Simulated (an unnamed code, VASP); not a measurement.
**Two plane-wave programs on Ir**

Contents of INCAR:

```
SYSTEM = Ir
ALGO = Normal
EDIFF = 1E-6
ENCUT = 560
GGA = PS
GGA_COMPAT = .FALSE.
ISIF = 2
ISMEAR = 0
LASPH = .TRUE.
LCHARG = .FALSE.
LREAL = .FALSE.
LWAVE = .FALSE.
NBANDS = 14
NELM = 120
PREC = Accurate
SIGMA = 0.15
```

KPOINTS

```
k-points
0
G
  24 24 24
  0 0 0
```

File POSCAR:

```
Ir
1.0
    0.0000000000      1.8596696490      2.0456366139
    1.8596696490      0.0000000000      2.0456366139
    1.8596696490      1.8596696490      0.0000000000
Ir
1
Direct
    0.0000000000      0.0000000000      0.0000000000
```

Input for the unnamed code:

```yaml
crystal:
  lattice:
    - [0.0, 1.859669649, 2.0456366139]
    - [1.859669649, 0.0, 2.0456366139]
    - [1.859669649, 1.859669649, 0.0]
  atoms:
    - { symbol: Ir, position: [0.0, 0.0, 0.0] }
basis:
  ecutwfc: 420
kpoints:
  mp_grid: { grid: [24, 24, 24] }
hamiltonian:
  xc: pbesol
scf:
  occupations: { method: gaussian, width: 0.15 }
output:
  forces: true
  stress: true
  eigenvalues: true
```

Alike in both runs: task single point; functional PBEsol; k mesh 24 × 24 × 24; occupations gaussian, width 0.15 eV; no spin polarisation.

```csv
,VASP,unnamed code
version,VASP 6.6.1,unnamed code
potentials or method,"VASP PAW PBE potentials, release 64 (Ir_sv_GW)","scalar-relativistic, plane waves, PAW"
plane-wave cutoff (eV),560,420
valence electrons in the cell,17,17
```

VASP gave:

| Item | Value |
| --- | --- |
| gap on the k mesh at the Fermi level (eV) | none |
| pressure (GPa) | -2.2 |
| traceless stress, the component that is largest in VASP (GPa) | -24.51 |

Q: Estimate the unnamed code's values.

A: gap on the k mesh at the Fermi level (eV): none; pressure (GPa): -0.3; traceless stress, the component that is largest in VASP (GPa): -24.59.

VASP's potentials were made for PBE, not for PBEsol. A gap of «none» marks a metal or a gap that the smearing closes.

Neither program's run includes spin-orbit coupling.

Time and hardware:

- unnamed code: 11 s of wall time on 1 thread of an Intel Xeon Platinum 8259CL (Skylake/Cascade Lake), started by `dft run input.yaml --threads 1 --pin off --max-ram 2560MiB --backend cpu --events-out ev --progress --plain --runs-dir out`.

Each time is that of a single run on a host shared with other jobs, which can slow it. A run may also have computed things that aren't shown. The unnamed code was a development build.
